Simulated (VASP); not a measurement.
Here is a VASP 6.6.1 calculation.

The input INCAR:

```
SYSTEM = Mn3Si
ALGO = Normal ; EDIFF = 1E-6
ENCUT = 520 ; ISIF = 2
ISMEAR = -1 ; LASPH = .True.
LCHARG = .True. ; LELF = .True.
LREAL = .False. ; LVHAR = .True.
LWAVE = .False. ; NBANDS = 30
NELM = 100 ; PREC = Accurate
SIGMA = 0.05
```

The input KPOINTS:

```
k-points
0
Gamma
  10 10 10
  0 0 0
```

File POSCAR:

```
Mn3Si
1.0
    0.0000000000      2.7825766318      2.7825766318
    2.7825766318      0.0000000000      2.7825766318
    2.7825766318      2.7825766318      0.0000000000
Mn Si
3 1
Direct
    0.5000000000      0.5000000000      0.5000000000
    0.2500000000      0.2500000000      0.2500000000
    0.7500000000      0.7500000000      0.7500000000
    0.0000000000      0.0000000000      0.0000000000
```

Potentials or basis: VASP PAW LDA potentials, release 64 (Mn_pv, Si).

Command:

```sh
$ cat potpaw_LDA.64/Mn_pv/POTCAR potpaw_LDA.64/Si/POTCAR > POTCAR
$ mpirun -np 1 vasp_std > vasp.out
```

Problem. Predict the pressure.

Solution. -14.1 GPa.

Problem. Estimate the band gap on the k mesh.

Solution. Zero (an odd number of electrons rules out a gap without spin polarisation).

Caveat: the cell stands under tension; the run has no spin polarisation. Spin polarisation is off, so any magnetic state and its effect on volume and gap are missing.

Cost: the LDA single point behind this (4 atoms in its input) needed 61 s of wall time on one MPI rank of Intel Xeon Platinum 8488C (Sapphire Rapids). The host was shared with other jobs.
